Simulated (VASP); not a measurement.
# La2O3 in VASP: single point with PBE

Aim: the single point of La2O3 with PBE.

All numbers are computed with VASP 6.6.1; they aren't measurements. Logs are shortened: lines on timing, memory, paths and dates and some standing lists are left out, and cuts for length are marked.

### Step 1. The cell of the first run

The cell holds a slab with vacuum, 5 atoms: a = 3.952 Å, b = 3.952 Å, c = 19.687 Å, α = 90.00°, β = 90.00°, γ = 120.00°.

### Step 2. Single point, PBE

INCAR reads:

```
SYSTEM = La2O3
ALGO     = Normal         ! electronic algorithm
DIPOL    = 0.5 0.5 0.420
EDIFF    = 1E-6           ! SCF threshold, eV
ENCUT    = 520            ! plane-wave cutoff, eV
GGA      = PE             ! functional
GGA_COMPAT= .False.      
IDIPOL   = 3            
ISIF     = 2              ! what is computed and relaxed
ISMEAR   = 0              ! smearing method
LASPH    = .True.         ! aspherical terms in the spheres
LCHARG   = .False.        ! write CHGCAR
LDIPOL   = .True.       
LMAXMIX  = 6              ! l up to which the mixer works
LREAL    = .False.        ! projectors in reciprocal space
LWAVE    = .False.        ! write WAVECAR
NBANDS   = 28             ! bands
NELM     = 200            ! most SCF steps
NELMDL   = -8           
PREC     = Accurate       ! precision mode
SIGMA    = 0.05           ! smearing width, eV
```

KPOINTS reads:

```
k-points
0
Gamma
  12 12 1
  0 0 0
```

POSCAR reads:

```
La2O3
1.0
    3.9524619085      0.0000000000      0.0000000000
   -1.9762309542      3.4229324203      0.0000000000
    0.0000000000      0.0000000000     19.6870244682
O La
3 2
Direct
    0.3333333333      0.6666666667      0.3115579674
    0.0000000000      0.0000000000      0.4215096685
    0.6666666667      0.3333333333      0.5278925734
    0.6666666667      0.3333333333      0.3427345888
    0.3333333333      0.6666666667      0.4974202222
```

Potentials or basis: VASP PAW PBE potentials, release 64 (O, La).

On the command line:

```bash
> cat potpaw_PBE.64/O/POTCAR potpaw_PBE.64/La/POTCAR > POTCAR
> mpirun -np 1 vasp_std > vasp.out
```

OUTCAR:

```text
SYSTEM = La2O3
   EDIFF = 1E-6
   ENCUT = 520
   GGA = PE
   ISIF = 2
   ISMEAR = 0
   LASPH = .True.
   LREAL = .False.
   NELM = 200
   NELMDL = -8
   PREC = Accurate

 ion  position               nearest neighbor table
   1  0.333  0.667  0.312-   4 2.36   4 2.36   4 2.36
   2  0.000  0.000  0.422-   5 2.73   5 2.73   5 2.73   4 2.76   4 2.76   4 2.76
   3  0.667  0.333  0.528-   5 2.36   5 2.36   5 2.36
   4  0.667  0.333  0.343-   1 2.36   1 2.36   1 2.36   2 2.76   2 2.76   2 2.76
   5  0.333  0.667  0.497-   3 2.36   3 2.36   3 2.36   2 2.73   2 2.73   2 2.73

  LATTYP: Found a hexagonal cell.
 ALAT       =     3.9524619085
 C/A-ratio  =     4.9809523593

  Lattice vectors:

 A1 = (   3.9524619085,   0.0000000000,   0.0000000000)
 A2 = (  -1.9762309542,   3.4229324203,   0.0000000000)
 A3 = (   0.0000000000,   0.0000000000,  19.6870244682)

Analysis of symmetry for initial positions (statically):
=====================================================================
 Subroutine PRICEL returns:
 Original cell was already a primitive cell.

 Routine SETGRP: Setting up the symmetry group for a
 hexagonal supercell.

 Subroutine GETGRP returns: Found  6 space group operations
 (whereof  6 operations were pure point group operations)
 out of a pool of 24 trial point group operations.

The static configuration has the point symmetry C_3v.

Analysis of symmetry for dynamics (positions and initial velocities):
=====================================================================
 Subroutine PRICEL returns:
 Original cell was already a primitive cell.

 Routine SETGRP: Setting up the symmetry group for a
 hexagonal supercell.

 Subroutine GETGRP returns: Found  6 space group operations
 (whereof  6 operations were pure point group operations)
 out of a pool of 24 trial point group operations.

The dynamic configuration has the point symmetry C_3v.

 Subroutine INISYM returns: Found  6 space group operations
 (whereof  6 operations are pure point group operations),
 and found     1 'primitive' translations

----------------------------------------------------------------------------------------

                                     Primitive cell

  volume of cell :     266.3460

  direct lattice vectors                    reciprocal lattice vectors
     3.952461909  0.000000000  0.000000000     0.253006866  0.146073582  0.000000000
    -1.976230954  3.422932420  0.000000000     0.000000000  0.292147164  0.000000000
     0.000000000  0.000000000 19.687024468     0.000000000  0.000000000  0.050794878

  length of vectors
     3.952461909  3.952461909 19.687024468     0.292147164  0.292147164  0.050794878

  position of ions in fractional coordinates (direct lattice)
     0.333333333  0.666666667  0.311557967
     0.000000000  0.000000000  0.421509669
     0.666666667  0.333333333  0.527892573
     0.666666667  0.333333333  0.342734589
     0.333333333  0.666666667  0.497420222

  ion indices of the primitive-cell ions
   primitive index   ion index
                 1           1
                 2           2
                 3           3
                 4           4
                 5           5

----------------------------------------------------------------------------------------

 KPOINTS: k-points

Automatic generation of k-mesh.
 Grid dimensions read from file:
 generate k-points for:   12   12    1

 Generating k-lattice:

  Cartesian coordinates                     Fractional coordinates (reciprocal lattice)
     0.021083905  0.012172799  0.000000000     0.083333333  0.000000000  0.000000000
     0.000000000  0.024345597  0.000000000     0.000000000  0.083333333  0.000000000
     0.000000000  0.000000000  0.050794878     0.000000000  0.000000000  1.000000000

  Length of vectors
     0.024345597  0.024345597  0.050794878

  Shift w.r.t. Gamma in fractional coordinates (k-lattice)
     0.000000000  0.000000000  0.000000000

 Subroutine IBZKPT returns following result:
 ===========================================

 Found     19 irreducible k-points:

 Following reciprocal coordinates:
            Coordinates               Weight
  0.000000  0.000000  0.000000      1.000000
  0.083333 -0.000000  0.000000      6.000000
  0.166667 -0.000000  0.000000      6.000000
  0.250000 -0.000000  0.000000      6.000000
  0.333333  0.000000  0.000000      6.000000
  0.416667 -0.000000  0.000000      6.000000
[... 11 lines left out ...]
  0.333333  0.250000  0.000000     12.000000
  0.333333  0.333333  0.000000      2.000000
   k-points           NKPTS =     19   k-points in BZ     NKDIM =     19   number of bands    NBANDS=     28
   number of dos      NEDOS =    301   number of ions     NIONS =      5
   total plane-waves  NPLWV = 135000
   dimension x,y,z NGX =    30 NGY =   30 NGZ =  150
   dimension x,y,z NGXF=    60 NGYF=   60 NGZF=  300
   ions per type =               3   2
   NGX,Y,Z   is equivalent  to a cutoff of  12.62, 12.62, 12.67 a.u.
   NGXF,Y,Z  is equivalent  to a cutoff of  25.24, 25.24, 25.33 a.u.
 SYSTEM =  La2O3
   PREC   = accura    normal or accurate (medium, high low for compatibility)
   ISTART =      0    job   : 0-new  1-cont  2-samecut
   ICHARG =      2    charge: 1-file 2-atom 10-const
   ISPIN  =      1    spin polarized calculation?
   LNONCOLLINEAR =      F non collinear calculations
   LSORBIT =      F    spin-orbit coupling
   LASPH  =      T    aspherical Exc in radial PAW
   ENCUT  =  520.0 eV  38.22 Ry    6.18 a.u.   7.35  7.35 36.60*2*pi/ulx,y,z
   NELM   =    200;   NELMIN=  2; NELMDL= -8     # of ELM steps
   EDIFF  = 0.1E-05   stopping-criterion for ELM
   LREAL  =      F    real-space projection
   EDIFFG = 0.1E-04   stopping-criterion for IOM
   NSW    =      0    number of steps for IOM
   IBRION =     -1    ionic relax: 0-MD 1-quasi-New 2-CG
   NFREE  =      0    steps in history (QN), initial steepest desc. (CG)
   ISIF   =      2    stress and relaxation
   ISYM   =      2    0-nonsym 1-usesym 2-fastsym
   POTIM  = 0.5000    time-step for ionic-motion
   TEBEG  =    0.0;   TEEND  =   0.0 temperature during run
   PSTRESS=    0.0 pullay stress
   NELECT =      40.0000    total number of electrons
   NUPDOWN=      -1.0000    fix difference up-down
   EMIN   =  10.00;   EMAX   =-10.00  energy-range for DOS
   EFERMI =   0.00;   METHOD = LEGACY
   ISMEAR =     0;   SIGMA  =   0.05  broadening in eV -4-tet -1-fermi 0-gaus
   EFERMI_NEDOS =   21; number of points for ismear=-14 and -15
   IALGO  =     38    algorithm
   IMIX   =      4    mixing-type and parameters
     AMIX     =   0.40;   BMIX     =  1.00
     AMIX_MAG =   1.60;   BMIX_MAG =  1.00
  volume/ion in A,a.u.               =      53.27       359.48
  Fermi-wavevector in a.u.,A,eV,Ry     =   0.870187  1.644416 10.302687  0.757226
  Thomas-Fermi vector in A             =   1.989117
   LORBIT       =      0    0 simple, 1 ext, 2 COOP (PROOUT), +10 PAW based schemes
   GGA     = PE    functional components
   LHFCALC =     F    Hartree Fock is set to
   AEXX    =    0.0000 exact exchange contribution
   IVDW    =     0    specifies the selected vdW correction
   LEPSILON=     F    determine dielectric tensor
   LRPA    =     F    only Hartree local field effects (RPA)
 non-spin polarized calculation
 Gauss-broadening in eV      SIGMA  =   0.05
  energy-cutoff  :      520.00
  volume of cell :      266.35
 maximum number of plane-waves:      7255
 NGX is ok and might be reduce to    30
   NGX = 15   NGY = 15   NGZ = 73

 dipolmoment           0.000000      0.000000     -0.000000 electrons x Angstroem

 number of electron      39.9999994 magnetization

 dipolmoment           0.000000      0.000000      0.007887 electrons x Angstroem

 Free energy of the ion-electron system (eV)
  ---------------------------------------------------
  ext. energy  EPLUGINS =         0.00000000
  ---------------------------------------------------
  free energy    TOTEN  =       -40.71885825 eV

  energy without entropy =      -40.71885825  energy(sigma->0) =      -40.71885825

 E-fermi :  -1.7631     XC(G=0):  -3.9279

 val. band max:       -1.9813286786   @ k =   0.2500   0.2500   0.0000
 cond. band min:       1.7941469208   @ k =   0.0000   0.0000   0.0000
 fundamental gap:      3.7754755994
 Fermi energy:        -1.7631491567

 k-point     1 :       0.0000    0.0000    0.0000
  band No.  band energies     occupation
      1     -32.0198      2.00000
      2     -31.8158      2.00000
      3     -17.8276      2.00000
      4     -17.4722      2.00000
      5     -17.1259      2.00000
      6     -15.4088      2.00000
[... 20 lines left out ...]
     27       3.1005      0.00000
     28       3.1007      0.00000

 k-point     2 :       0.0833   -0.0000    0.0000
  band No.  band energies     occupation
      1     -32.0114      2.00000
      2     -31.8087      2.00000
      3     -17.8067      2.00000
      4     -17.5774      2.00000
      5     -17.3085      2.00000
      6     -15.4432      2.00000
[... 20 lines left out ...]
     27       3.0975      0.00000
     28       3.1149      0.00000

 k-point     3 :       0.1667   -0.0000    0.0000
  band No.  band energies     occupation
      1     -31.9885      2.00000
      2     -31.7889      2.00000
      3     -17.9191      2.00000
      4     -17.7491      2.00000
      5     -17.5991      2.00000
      6     -15.5092      2.00000
[... 20 lines left out ...]
     27       3.0892      0.00000
     28       3.1620      0.00000

 k-point     4 :       0.2500   -0.0000    0.0000
  band No.  band energies     occupation
      1     -31.9569      2.00000
      2     -31.7618      2.00000
      3     -18.2687      2.00000
      4     -18.0895      2.00000
      5     -17.4928      2.00000
      6     -15.5592      2.00000
[... 423 lines left out ...]
     27       3.0752      0.00000
     28       3.1096      0.00000

 k-point    18 :       0.3333    0.2500    0.0000
  band No.  band energies     occupation
      1     -31.8806      2.00000
      2     -31.6962      2.00000
      3     -18.7981      2.00000
      4     -18.6501      2.00000
      5     -17.5947      2.00000
      6     -15.8564      2.00000
[... 20 lines left out ...]
     27       3.0723      0.00000
     28       3.1033      0.00000

 k-point    19 :       0.3333    0.3333    0.0000
  band No.  band energies     occupation
      1     -31.8763      2.00000
      2     -31.6925      2.00000
      3     -18.8029      2.00000
      4     -18.6570      2.00000
      5     -17.6788      2.00000
      6     -15.8487      2.00000
[... 20 lines left out ...]
     27       3.0588      0.00000
     28       3.1068      0.00000

------------------------ aborting loop because EDIFF is reached ----------------------------------------

 vacuum level on the upper side and lower side of the slab       (xc-potential included)        -0.078        -0.184

  FORCE on cell =-STRESS in cart. coord.  units (eV):
  Direction    XX          YY          ZZ          XY          YZ          ZX
  --------------------------------------------------------------------------------------
  -------------------------------------------------------------------------------------
  Total       -5.4189073     -5.4189073     -0.1340665     -0.0000000      0.0000000      0.0000000
  in kB      -32.5968927    -32.5968927     -0.8064637     -0.0000000      0.0000000      0.0000000
  external PRESSURE =     -22.0000830 kB  Pullay stress =       0.0000000 kB

 VOLUME and BASIS-vectors are now :
 -----------------------------------------------------------------------------
  energy-cutoff  :      520.00
  volume of cell :      266.35
      direct lattice vectors                 reciprocal lattice vectors
     3.952461909  0.000000000  0.000000000     0.253006866  0.146073582  0.000000000
    -1.976230954  3.422932420  0.000000000     0.000000000  0.292147164  0.000000000
     0.000000000  0.000000000 19.687024468     0.000000000  0.000000000  0.050794878

 POSITION                                       TOTAL-FORCE (eV/Angst)
 -----------------------------------------------------------------------------------
     -0.00000      2.28195      6.13365        -0.000000      0.000000      0.028901
      0.00000      0.00000      8.29827        -0.000000      0.000000     -0.238323
      1.97623      1.14098     10.39263         0.000000     -0.000000      0.065914
      1.97623      1.14098      6.74742        -0.000000     -0.000000      0.114018
     -0.00000      2.28195      9.79272         0.000000     -0.000000      0.029489
 -----------------------------------------------------------------------------------
    total drift:                                0.000000      0.000000     -0.000105

  FREE ENERGIE OF THE ION-ELECTRON SYSTEM (eV)
  ---------------------------------------------------
  free  energy   TOTEN  =       -40.7188582481 eV

  energy  without entropy=      -40.7188582481  energy(sigma->0) =      -40.71885825

 vacuum level on the upper side and lower side of the slab         3.500         3.390
```

Run time: 5.7 min. Hardware: 1 thread of Intel Xeon 8481C, shared host; peak memory 0.43 GiB.

Results:

```
Free energy            : -40.7189 eV
Largest force          : 0.238 eV/Å
Band gap on the k mesh : 3.78 eV (least direct gap 3.88 eV)
```

Forces on the atoms (eV/Å):
```
O    0.000  0.000  0.029
O    0.000  0.000 -0.238
O    0.000  0.000  0.066
La   0.000  0.000  0.114
La   0.000  0.000  0.029
```

Caveat: spin-orbit coupling is left out, which moves the levels of the heavy elements.
